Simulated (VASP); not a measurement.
Wanted: the native input for a VASP 6.6.1 run.

| Property | Result |
| --- | --- |
| Task | single point |
| Functional | PBE |
| Potentials or basis | VASP PAW PBE potentials, release 64 (Zn, Cl) |
| Cutoff | 500 eV |
| k mesh | 6 × 6 × 6 |
| Occupations | gaussian, width 0.2 eV |
| Spin | no spin polarisation |
| Dipole correction | no |
| Further INCAR settings | ALGO = Normal; EDIFF = 1e-06; NBANDS = 22 |

The structure of Zn2Cl lies in POSCAR:

```
Zn2Cl
1.0
   -2.8889901581      2.8889901581      2.4202381211
    2.8889901581     -2.8889901581      2.4202381211
    2.8889901581      2.8889901581     -2.4202381211
Zn Cl
2 1
Direct
    0.1280773381      0.6280773381      0.5000000000
    0.6280773381      0.1280773381      0.5000000000
    0.9350646339      0.9350646339      0.0000000000
```

The cell was generated, and may not be a known phase.

One way to write it, as run:

INCAR

```
SYSTEM = Zn2Cl
PREC = Accurate
ENCUT = 500
EDIFF = 1E-6
ISMEAR = 0
SIGMA = 0.2
LREAL = .FALSE.
LASPH = .TRUE.
NELM = 120
ALGO = Normal
ISIF = 2
LWAVE = .FALSE.
LCHARG = .TRUE.
GGA = PE
LELF = .TRUE.
LVHAR = .TRUE.
NBANDS = 22
GGA_COMPAT = .FALSE.
```

KPOINTS

```
Automatic mesh
0
G
  6 6 6
  0 0 0
```

Potentials or basis: VASP PAW PBE potentials, release 64 (Zn, Cl).

Launch:

```bash
$ cat potpaw_PBE.64/Zn/POTCAR potpaw_PBE.64/Cl/POTCAR > POTCAR
$ mpirun -np 1 vasp_std > vasp.out
```

It gave:

The pressure is 0.3 GPa, the largest force is 0.011 eV/Å and the band gap on the k mesh is zero (an odd number of electrons rules out a gap without spin polarisation).

It took 62 s on 1 thread of Intel(R) Xeon(R) Processor (Emerald Rapids), on a shared host, peak memory 0.22 GiB.
